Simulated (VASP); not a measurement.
Set up this calculation in VASP 6.6.1, as the native input.

| Quantity | Value |
| --- | --- |
| Task | single point |
| Functional | PBEsol |
| Potentials or basis | VASP PAW PBE potentials, release 64 (Pt) |
| Cutoff | 500 eV |
| k mesh | 6 × 6 × 6, shifted |
| Occupations | methfessel-paxton, width 0.15 eV |
| Spin | no spin polarisation |
| Dipole correction | no |
| Further INCAR settings | ALGO = Normal; EDIFF = 1e-06; NBANDS = 11; ISYM = 0 |

The structure of Pt lies in POSCAR:

```
Pt
1.0
    0.0327129530      1.9706414723      1.9706414723
    1.9706414723      0.0327129530      1.9706414723
    1.9706414723      1.9706414723      0.0327129530
Pt
1
Direct
    0.0000000000      0.0000000000      0.0000000000
```

The input as run:

INCAR

```
SYSTEM = Pt
ALGO = Normal
EDIFF = 1E-6
ENCUT = 500
GGA = PS
GGA_COMPAT = .FALSE.
ISIF = 2
ISMEAR = 1
ISYM = 0
LASPH = .TRUE.
LCHARG = .FALSE.
LREAL = .FALSE.
LWAVE = .FALSE.
NBANDS = 11
NELM = 120
PREC = Accurate
SIGMA = 0.15
```

KPOINTS

```
Automatic mesh
0
Gamma
  6 6 6
  0.5 0.5 0.5
```

Potentials or basis: VASP PAW PBE potentials, release 64 (Pt).

Launch:

```bash
$ cat potpaw_PBE.64/Pt/POTCAR > POTCAR
$ mpirun -np 1 vasp_std > vasp.out
```

It gave:

```
Pressure               : 1.6 GPa
Band gap on the k mesh : zero (bands 5 and 6 overlap by 2.12 eV)
```

Caveat: the k points lie up to 0.47 Å⁻¹ apart, too coarse for converged energies and pressures of a metal; the PAW data sets were made with another functional, which shifts forces and pressure a little; spin-orbit coupling is left out, which moves the levels of the heavy elements.

Wall time 11 s on 1 thread of Intel Xeon 8481C, with other jobs on the host, peak memory 0.14 GiB.
